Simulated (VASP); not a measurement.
# AlNi (Pm-3m) in VASP: single point with r2SCAN+U

Aim: the single point of AlNi with r2SCAN+U.

Everything below comes from runs of VASP 6.6.1. Logs are shortened: lines on timing, memory, paths and dates and some standing lists are left out, and cuts for length are marked.

## 1. The cell of the first run

Symmetry: Pm-3m, No. 221, cubic system. The conventional cell has a = 2.805 Å, b = 2.805 Å, c = 2.805 Å, α = 90.00°, β = 90.00°, γ = 90.00°. Within 3.2 Å of Al (site symmetry m-3m) lie 8 Ni at 2.43 Å and 6 Al at 2.80 Å. Ni (site symmetry m-3m) has 8 Al at 2.43 Å and 6 Ni at 2.80 Å within 3.2 Å.

## 2. Single point, r2SCAN+U

File POSCAR:

```
AlNi
1.0
    2.8047208040      0.0000000000      0.0000000000
    0.0000000000      2.8047208040      0.0000000000
    0.0000000000      0.0000000000      2.8047208040
Al Ni
1 1
Direct
    0.0000000000      0.0000000000      0.0000000000
    0.5000000000      0.5000000000      0.5000000000
```

File INCAR.step1:

```
  ALGO = Normal
  EDIFF = 1E-5
  ENCUT = 660
  GGA = PE
  GGA_COMPAT = F
  ISMEAR = 0
  LASPH = T
  LCHARG = F
  LDAU = T
  LDAUJ = 0 0
  LDAUL = -1 2
  LDAUTYPE = 2
  LDAUU = 0 4
  LMAXMIX = 4
  LREAL = F
  LWAVE = T
  NBANDS = 14
  NELM = 200
  PREC = Accurate
  SIGMA = 0.1
```

File INCAR.step2:

```
  ALGO = Normal
  EDIFF = 1E-6
  ENCUT = 660
  GGA_COMPAT = F
  ISIF = 2
  ISMEAR = 0
  ISTART = 1
  LASPH = T
  LCHARG = T
  LDAU = T
  LDAUJ = 0 0
  LDAUL = -1 2
  LDAUPRINT = 1
  LDAUTYPE = 2
  LDAUU = 0 4
  LELF = T
  LMAXMIX = 4
  LMIXTAU = T
  LREAL = F
  LVHAR = T
  LWAVE = F
  METAGGA = R2SCAN
  NBANDS = 14
  NELM = 200
  PREC = Accurate
  SIGMA = 0.1
```

File KPOINTS:

```
k-points
0
Gamma
  14 14 14
```

Potentials or basis: VASP PAW PBE potentials, release 64 (Al, Ni).

Run with:

```console
> cat potpaw_PBE.64/Al/POTCAR potpaw_PBE.64/Ni/POTCAR > POTCAR
> cp INCAR.step1 INCAR
> mpirun -np 1 vasp_std > vasp.out
> cp INCAR.step2 INCAR
> mpirun -np 1 vasp_std > vasp.out
```

OUTCAR:

```text
EDIFF = 1E-6
   ENCUT = 660
   ISIF = 2
   ISMEAR = 0
   ISTART = 1
   LASPH = T
   LREAL = F
   METAGGA = R2SCAN
   NELM = 200
   PREC = Accurate

 ion  position               nearest neighbor table
   1  0.000  0.000  0.000-   2 2.43   2 2.43   2 2.43   2 2.43   2 2.43   2 2.43   2 2.43   2 2.43

   2  0.500  0.500  0.500-   1 2.43   1 2.43   1 2.43   1 2.43   1 2.43   1 2.43   1 2.43   1 2.43

  LATTYP: Found a simple cubic cell.
 ALAT       =     2.8047208040

  Lattice vectors:

 A1 = (   2.8047208040,   0.0000000000,   0.0000000000)
 A2 = (   0.0000000000,   2.8047208040,   0.0000000000)
 A3 = (   0.0000000000,   0.0000000000,   2.8047208040)

Analysis of symmetry for initial positions (statically):
=====================================================================
 Subroutine PRICEL returns:
 Original cell was already a primitive cell.

 Routine SETGRP: Setting up the symmetry group for a
 simple cubic supercell.

 Subroutine GETGRP returns: Found 48 space group operations
 (whereof 48 operations were pure point group operations)
 out of a pool of 48 trial point group operations.

The static configuration has the point symmetry O_h .

Analysis of symmetry for dynamics (positions and initial velocities):
=====================================================================
 Subroutine PRICEL returns:
 Original cell was already a primitive cell.

 Routine SETGRP: Setting up the symmetry group for a
 simple cubic supercell.

 Subroutine GETGRP returns: Found 48 space group operations
 (whereof 48 operations were pure point group operations)
 out of a pool of 48 trial point group operations.

The dynamic configuration has the point symmetry O_h .

 Subroutine INISYM returns: Found 48 space group operations
 (whereof 48 operations are pure point group operations),
 and found     1 'primitive' translations

----------------------------------------------------------------------------------------

                                     Primitive cell

  volume of cell :      22.0632

  direct lattice vectors                    reciprocal lattice vectors
     2.804720804  0.000000000  0.000000000     0.356541727  0.000000000  0.000000000
     0.000000000  2.804720804  0.000000000     0.000000000  0.356541727  0.000000000
     0.000000000  0.000000000  2.804720804     0.000000000  0.000000000  0.356541727

  length of vectors
     2.804720804  2.804720804  2.804720804     0.356541727  0.356541727  0.356541727

  position of ions in fractional coordinates (direct lattice)
     0.000000000  0.000000000  0.000000000
     0.500000000  0.500000000  0.500000000

  ion indices of the primitive-cell ions
   primitive index   ion index
                 1           1
                 2           2

----------------------------------------------------------------------------------------

 KPOINTS: k-points

Automatic generation of k-mesh.
 Grid dimensions read from file:
 generate k-points for:   14   14   14

 Generating k-lattice:

  Cartesian coordinates                     Fractional coordinates (reciprocal lattice)
     0.025467266  0.000000000  0.000000000     0.071428571  0.000000000  0.000000000
     0.000000000  0.025467266  0.000000000     0.000000000  0.071428571  0.000000000
     0.000000000  0.000000000  0.025467266     0.000000000  0.000000000  0.071428571

  Length of vectors
     0.025467266  0.025467266  0.025467266

  Shift w.r.t. Gamma in fractional coordinates (k-lattice)
[... 42 lines left out ...]
 SYSTEM =  unknown system
   PREC   = accura    normal or accurate (medium, high low for compatibility)
   ISTART =      1    job   : 0-new  1-cont  2-samecut
   ICHARG =      0    charge: 1-file 2-atom 10-const
   ISPIN  =      1    spin polarized calculation?
   LNONCOLLINEAR =      F non collinear calculations
   LSORBIT =      F    spin-orbit coupling
   LASPH  =      T    aspherical Exc in radial PAW
   ENCUT  =  660.0 eV  48.51 Ry    6.96 a.u.   5.88  5.88  5.88*2*pi/ulx,y,z
   NELM   =    200;   NELMIN=  2; NELMDL=  0     # of ELM steps
   EDIFF  = 0.1E-05   stopping-criterion for ELM
   LREAL  =      F    real-space projection
   EDIFFG = 0.1E-04   stopping-criterion for IOM
   NSW    =      0    number of steps for IOM
   IBRION =     -1    ionic relax: 0-MD 1-quasi-New 2-CG
   NFREE  =      0    steps in history (QN), initial steepest desc. (CG)
   ISIF   =      2    stress and relaxation
   ISYM   =      2    0-nonsym 1-usesym 2-fastsym
   POTIM  = 0.5000    time-step for ionic-motion
   TEBEG  =    0.0;   TEEND  =   0.0 temperature during run
   PSTRESS=    0.0 pullay stress
   NELECT =      13.0000    total number of electrons
   NUPDOWN=      -1.0000    fix difference up-down
   EMIN   =  10.00;   EMAX   =-10.00  energy-range for DOS
   EFERMI =   0.00;   METHOD = LEGACY
   ISMEAR =     0;   SIGMA  =   0.10  broadening in eV -4-tet -1-fermi 0-gaus
   EFERMI_NEDOS =   21; number of points for ismear=-14 and -15
   IALGO  =     38    algorithm
   IMIX   =      4    mixing-type and parameters
     AMIX     =   0.40;   BMIX     =  1.00
     AMIX_MAG =   1.60;   BMIX_MAG =  1.00
  volume/ion in A,a.u.               =      11.03        74.44
  Fermi-wavevector in a.u.,A,eV,Ry     =   1.372460  2.593573 25.628560  1.883646
  Thomas-Fermi vector in A             =   2.498065
   LORBIT       =      0    0 simple, 1 ext, 2 COOP (PROOUT), +10 PAW based schemes
 LDA+U is selected, type is set to LDAUTYPE =  2
   angular momentum for each species LDAUL =    -1    2
   U (eV)           for each species LDAUU =   0.0  4.0
   J (eV)           for each species LDAUJ =   0.0  0.0
   METAGGA = R2SCAN    functional components
   LHFCALC =     F    Hartree Fock is set to
   AEXX    =    0.0000 exact exchange contribution
   IVDW    =     0    specifies the selected vdW correction
   LEPSILON=     F    determine dielectric tensor
   LRPA    =     F    only Hartree local field effects (RPA)
 non-spin polarized calculation
 Gauss-broadening in eV      SIGMA  =   0.10
  energy-cutoff  :      660.00
  volume of cell :       22.06
 maximum number of plane-waves:       876
 NGX is ok and might be reduce to    24

atom =   2  type =  2  l = 2

 onsite density matrix

spin component  1

  0.8843  0.0000 -0.0000  0.0000  0.0000
  0.0000  0.8843 -0.0000  0.0000 -0.0000
 -0.0000 -0.0000  0.8669  0.0000  0.0000
  0.0000  0.0000  0.0000  0.8843  0.0000
  0.0000 -0.0000  0.0000  0.0000  0.8669

spin component  2

  0.8843  0.0000 -0.0000  0.0000  0.0000
  0.0000  0.8843 -0.0000  0.0000 -0.0000
 -0.0000 -0.0000  0.8669  0.0000  0.0000
  0.0000  0.0000  0.0000  0.8843  0.0000
  0.0000 -0.0000  0.0000  0.0000  0.8669

 occupancies and eigenvectors

  o =  0.8669  v =  0.0000 -0.0000  0.0096  0.0000 -1.0000  0.0000  0.0000  0.0000  0.0000  0.0000      0.0000  0.0000  0.0000  0.0000  0.0000  0.0000  0.0000  0.0000  0.0000  0.0000
  o =  0.8669  v =  0.0000  0.0000  0.0000  0.0000  0.0000  0.0000 -0.0000  0.0096  0.0000 -1.0000      0.0000  0.0000  0.0000  0.0000  0.0000  0.0000  0.0000  0.0000  0.0000  0.0000
  o =  0.8669  v =  0.0000  0.0000  0.0000  0.0000  0.0000  0.0000  0.0000  1.0000  0.0000  0.0096      0.0000  0.0000  0.0000  0.0000  0.0000  0.0000  0.0000  0.0000  0.0000  0.0000
  o =  0.8669  v =  0.0000  0.0000  1.0000  0.0000  0.0096  0.0000  0.0000  0.0000  0.0000  0.0000      0.0000  0.0000  0.0000  0.0000  0.0000  0.0000  0.0000  0.0000  0.0000  0.0000
  o =  0.8843  v =  0.0000  0.0000  0.0000  0.0000  0.0000  0.0000  0.8321 -0.0000  0.5546 -0.0000      0.0000  0.0000  0.0000  0.0000  0.0000  0.0000  0.0000  0.0000  0.0000  0.0000
  o =  0.8843  v =  0.0000  0.8321 -0.0000  0.5546 -0.0000  0.0000  0.0000  0.0000  0.0000  0.0000      0.0000  0.0000  0.0000  0.0000  0.0000  0.0000  0.0000  0.0000  0.0000  0.0000
  o =  0.8843  v =  0.0000 -0.5546  0.0000  0.8321  0.0000  0.0000  0.0000  0.0000  0.0000  0.0000      0.0000  0.0000  0.0000  0.0000  0.0000  0.0000  0.0000  0.0000  0.0000  0.0000
  o =  0.8843  v =  0.0000  0.0000  0.0000  0.0000  0.0000  0.0000 -0.5546  0.0000  0.8321  0.0000      0.0000  0.0000  0.0000  0.0000  0.0000  0.0000  0.0000  0.0000  0.0000  0.0000
  o =  0.8843  v =  1.0000  0.0000  0.0000  0.0000  0.0000  0.0000  0.0000  0.0000  0.0000  0.0000      0.0000  0.0000  0.0000  0.0000  0.0000  0.0000  0.0000  0.0000  0.0000  0.0000
  o =  0.8843  v =  0.0000  0.0000  0.0000  0.0000  0.0000  1.0000  0.0000  0.0000  0.0000  0.0000      0.0000  0.0000  0.0000  0.0000  0.0000  0.0000  0.0000  0.0000  0.0000  0.0000

 number of electron      12.9999986 magnetization

 Free energy of the ion-electron system (eV)
  ---------------------------------------------------
  ext. energy  EPLUGINS =         0.00000000
  ---------------------------------------------------
  free energy    TOTEN  =       -17.70422046 eV

  energy without entropy =      -17.69978163  energy(sigma->0) =      -17.70200104

 E-fermi :  10.5621     XC(G=0): -13.3852

 val. band max:       10.5594386092   @ k =   0.3571   0.1429   0.1429
 cond. band min:      10.5995001925   @ k =   0.3571   0.2857   0.0714
 fundamental gap:      0.0400615833
 Fermi energy:        10.5621344161

 k-point     1 :       0.0000    0.0000    0.0000
  band No.  band energies     occupation
      1      -1.3433      2.00000
      2       6.5093      2.00000
      3       6.5093      2.00000
      4       8.4152      2.00000
      5       8.4152      2.00000
      6       8.4152      2.00000
      7      17.2450      0.00000
      8      17.2450      0.00000
      9      17.2450      0.00000
     10      19.2641      0.00000
     11      19.2641      0.00000
     12      27.6213      0.00000
     13      33.4500      0.00000
     14      33.4500      0.00000
[... 377 lines left out ...]
      1       1.9786      2.00000
      2       5.7956      2.00000
      3       7.0465      2.00000
      4       7.6074      2.00000
      5       7.8116      2.00000
      6       8.1924      2.00000
      7      10.4725      1.79493
      8      15.0523      0.00000
      9      19.4345      0.00000
     10      21.1269      0.00000
     11      23.6819      0.00000
     12      26.1526      0.00000
     13      28.6555      0.00000
     14      30.3182      0.00000

 [... further k-points ...]
[... 5 lines left out ...]
  --------------------------------------------------------------------------------------
  -------------------------------------------------------------------------------------
  Total        0.7697437      0.7697437      0.7697437     -0.0000000     -0.0000000      0.0000000
  in kB       55.8969100     55.8969100     55.8969100     -0.0000000     -0.0000000      0.0000000
  external PRESSURE =      55.8969100 kB  Pullay stress =       0.0000000 kB

 VOLUME and BASIS-vectors are now :
 -----------------------------------------------------------------------------
  energy-cutoff  :      660.00
  volume of cell :       22.06
      direct lattice vectors                 reciprocal lattice vectors
     2.804720804  0.000000000  0.000000000     0.356541727  0.000000000  0.000000000
     0.000000000  2.804720804  0.000000000     0.000000000  0.356541727  0.000000000
     0.000000000  0.000000000  2.804720804     0.000000000  0.000000000  0.356541727

 POSITION                                       TOTAL-FORCE (eV/Angst)
 -----------------------------------------------------------------------------------
      0.00000      0.00000      0.00000         0.000000      0.000000      0.000000
      1.40236      1.40236      1.40236         0.000000      0.000000      0.000000
 -----------------------------------------------------------------------------------
    total drift:                                0.000000      0.000000     -0.000000

  FREE ENERGIE OF THE ION-ELECTRON SYSTEM (eV)
  ---------------------------------------------------
  free  energy   TOTEN  =       -17.7042204578 eV

  energy  without entropy=      -17.6997816255  energy(sigma->0) =      -17.70200104
```

Wall time 91 s (1 thread of Intel Xeon (Emerald Rapids), shared host); peak memory 0.18 GiB.

Results:

```yaml
Free_energy: -17.7042 eV
Pressure: 5.6 GPa
Band_gap_on_the_k_mesh: zero (an odd number of electrons rules out a gap without spin polarisation)
```

Levels at points of the mesh, in eV from the Fermi level:
| k point | band 5 | band 6 | band 7 | band 8 | band 9 | band 10 |
| --- | --- | --- | --- | --- | --- | --- |
| (0.00, 0.00, 0.00) | -2.15 | -2.15 | 6.68 | 6.68 | 6.68 | 8.70 |
| (0.50, 0.00, 0.00) | -2.95 | -2.05 | -0.87 | 9.04 | 11.44 | 11.44 |
| (0.50, 0.50, 0.00) | -2.78 | -2.78 | -1.43 | 2.01 | 3.05 | 14.54 |
| (0.50, 0.50, 0.50) | -1.40 | 2.47 | 2.47 | 2.47 | 4.98 | 4.98 |

Eigenvalues of the final occupation matrices:
| site | spin | trace | eigenvalues |
| --- | --- | --- | --- |
| site 2 d | 1 | 4.39 | 0.87 0.87 0.88 0.88 0.88 |
| site 2 d | 2 | 4.39 | 0.87 0.87 0.88 0.88 0.88 |

Caveat: the cell stands under pressure; the PAW data sets were made with another functional, which shifts forces and pressure a little; U without spin polarisation on a metal has little footing; the U is typed as a test and isn't derived for this compound. Spin polarisation is off, so any magnetic state and its effect on volume and gap are missing.

The gap in the log of VASP goes by the Fermi energy; the results here count the filled bands.